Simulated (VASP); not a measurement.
Set up this calculation in VASP 6.6.1, as the native input.

```yaml
Task: single point
Functional: PBE
Potentials_or_basis: VASP PAW PBE potentials, release 64 (Ga_d, As)
Cutoff: 520 eV
k_mesh: 5 × 5 × 2
Occupations: gaussian, width 0.2 eV
Spin: no spin polarisation
Dipole_correction: no
Further_INCAR_settings: ALGO = Normal; EDIFF = 1e-06; NBANDS = 32
```

The structure of GaAs2 lies in POSCAR:

```
GaAs2
1.0
    3.9586824124      0.0000000000      0.0000000000
   -1.9793412062      3.4283195347      0.0000000000
    0.0000000000      0.0000000000     11.0598361866
Ga As
2 4
Direct
    0.3333333333      0.6666666667      0.0853152238
    0.6666666667      0.3333333333      0.9146847762
    0.6666666667      0.3333333333      0.5574403000
    0.3333333333      0.6666666667      0.4425597000
    0.6666666667      0.3333333333      0.1681060693
    0.3333333333      0.6666666667      0.8318939307
```

These files were run (other wordings do the same):

INCAR

```
PREC = Accurate
ENCUT = 520
EDIFF = 1E-6
ISMEAR = 0
SIGMA = 0.2
LREAL = F
LASPH = T
NELM = 60
ALGO = Normal
ISIF = 2
LWAVE = F
LCHARG = T
GGA = PE
LELF = T
LVHAR = T
NBANDS = 32
```

KPOINTS

```
regular mesh
0
Gamma
  5 5 2
```

Potentials or basis: VASP PAW PBE potentials, release 64 (Ga_d, As).

The run is started by

```sh
$ cat potpaw_PBE.64/Ga_d/POTCAR potpaw_PBE.64/As/POTCAR > POTCAR
$ mpirun -np 1 vasp_std > vasp.out
```

Results of the run:

```json
{"Pressure": "0.3 GPa", "Largest force": "0.038 eV/Å", "Band gap on the k mesh": "zero (bands 23 and 24 overlap by 0.02 eV)"}
```

Caveat: the k points lie up to 0.37 Å⁻¹ apart; semilocal functionals underestimate gaps, and a narrow one can read as zero; this functional lacks dispersion, which binds layers or chains, so the pressure and a relaxed spacing across them are unreliable.

Wall time 58 s on 1 thread of Intel(R) Xeon(R) Platinum 8375C CPU @ 2.90GHz (Ice Lake), with other jobs on the host, peak memory 0.28 GiB.
